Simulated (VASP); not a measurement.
Wanted: the native input for a VASP 6.6.1 run.

| Item | Value |
| --- | --- |
| Task | single point |
| Functional | r2SCAN |
| Potentials or basis | VASP PAW PBE potentials, release 64 (Sb, Ga_d) |
| Cutoff | 640 eV |
| k mesh | 10 × 10 × 10 |
| Occupations | gaussian, width 0.03 eV |
| Spin | non-collinear spin, zero start, spin-orbit coupling |
| Starting moments | [[0.0, 0.0, 0.0], [0.0, 0.0, 0.0]] μB |
| Tolerance level | standard |
| Purpose | energy |
| Further INCAR settings | ALGO = Normal; EDIFF = 1e-06; NBANDS = 38 |

The structure of GaSb lies in POSCAR:

```
GaSb
1.0
    0.0000000000      3.0590000000      3.1048850000
    3.0590000000      0.0000000000      3.1048850000
    3.0590000000      3.0590000000      0.0000000000
Sb Ga
1 1
Direct
    0.7500000000      0.7500000000      0.7500000000
    0.0130761700      0.0130761700     -0.0130761700
```

This cell differs from its parent crystal: last atom moved by 0.08 Å along z, cell strained by +1.5% along z.

One way to write it, as run:

INCAR

```
SYSTEM = GaSb
METAGGA = R2SCAN
LSORBIT = .True.
MAGMOM = 0 0 0 0 0 0
LORBIT = 11
ISMEAR = 0
SIGMA = 0.03
LWAVE = .False.
LCHARG = .False.
ISIF = 2
PREC = Accurate
LASPH = .True.
LREAL = .False.
ALGO = Normal
EDIFF = 1E-6
NELM = 200
GGA_COMPAT = .False.
ENCUT = 640
EFERMI = MIDGAP
LMIXTAU = .True.
KPAR = 8
NBANDS = 38
```

KPOINTS

```
Automatic mesh
0
Gamma
  10 10 10
  0 0 0
```

Potentials or basis: VASP PAW PBE potentials, release 64 (Sb, Ga_d).

The run is started by

```console
$ cat potpaw_PBE.64/Sb/POTCAR potpaw_PBE.64/Ga_d/POTCAR > POTCAR
$ mpirun -np 8 vasp_ncl > vasp.out
```

It gave:

| Quantity | Value |
| --- | --- |
| Pressure | -0.1 GPa |
| Largest force | 0.649 eV/Å |
| Net moment | 0.00 μB per cell |
| Valence electrons inside the program's atomic spheres | Sb 2.48; Ga 11.60 |

Caveat: the cell differs from its parent crystal (last atom moved by 0.08 Å along z, cell strained by +1.5% along z); the PAW data sets were made with another functional, which shifts forces and pressure a little.

It took 45 min on 8 MPI ranks on Intel(R) Xeon(R) Platinum 8259CL CPU @ 2.50GHz (Skylake/Cascade Lake), on a shared host, peak memory 1.4 GiB a rank.
